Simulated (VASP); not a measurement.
Set up this calculation in VASP 6.6.1, as the native input.

```yaml
Task: relaxation of cell and atoms
Functional: PBE
Potentials_or_basis: VASP PAW PBE potentials, release 64 (Sb)
Cutoff: 600 eV
k_mesh: 12 × 12 × 12
Occupations: fermi-dirac, width 0.08 eV
Spin: no spin polarisation
Target_pressure: 49 GPa
Dipole_correction: no
Further_INCAR_settings: ALGO = Normal; EDIFF = 1e-06; IBRION = 2; EDIFFG = -0.005; NSW = 60; ISIF = 3
```

The structure of Sb lies in POSCAR:

```
Sb
1.0
    1.8694337216     -1.0793180624      3.3026662414
    0.0000000000      2.1586361247      3.3026662414
   -1.8694337216     -1.0793180624      3.3026662414
Sb
2
Direct
    0.2320000000      0.2320000000      0.2320000000
   -0.2320000000     -0.2320000000     -0.2320000000
```

One way to write it, as run:

INCAR

```
SYSTEM = Sb
ALGO = Normal
EDIFF = 1E-6
EDIFFG = -0.005
ENCUT = 600
GGA = PE
IBRION = 2
ISIF = 3
ISMEAR = -1
LASPH = .True.
LCHARG = .False.
LREAL = .False.
LWAVE = .False.
NELM = 100
NSW = 60
PREC = Accurate
PSTRESS = 490.0
SIGMA = 0.08
```

KPOINTS

```
k-points
0
Gamma
  12 12 12
  0 0 0
```

Potentials or basis: VASP PAW PBE potentials, release 64 (Sb).

Command:

```bash
$ cat potpaw_PBE.64/Sb/POTCAR > POTCAR
$ mpirun -np 1 vasp_std > vasp.out
```

It gave:

| Property | Result |
| --- | --- |
| Relaxed volume | 19.13 Å³/atom |
| Relaxed cell | a = 5.187 Å, b = 5.187 Å, c = 5.187 Å, α = 33.69°, β = 33.69°, γ = 33.69° |
| Space group after relaxing (to 0.1 Å) | Fm-3m (No. 225) |
| Energy change on relaxing (the run minimises the enthalpy) | -458.4 meV/atom |
| Ionic steps | 55 |
| Pressure after relaxing | 49.0 GPa |
| Largest force after relaxing | 0.003 eV/Å |
| Band gap on the k mesh | zero (bands 5 and 6 overlap by 9.96 eV) |

Caveat: the cell is relaxed towards a set pressure, so the run minimises the enthalpy, not the energy; a cell axis changed by over 15 % at a fixed basis, so the end point is rough; spin-orbit coupling is left out, which moves the levels of the heavy elements.

It took 16 min on 1 thread of Intel(R) Xeon(R) Platinum 8488C (Sapphire Rapids) (shared host), peak memory 0.27 GiB.
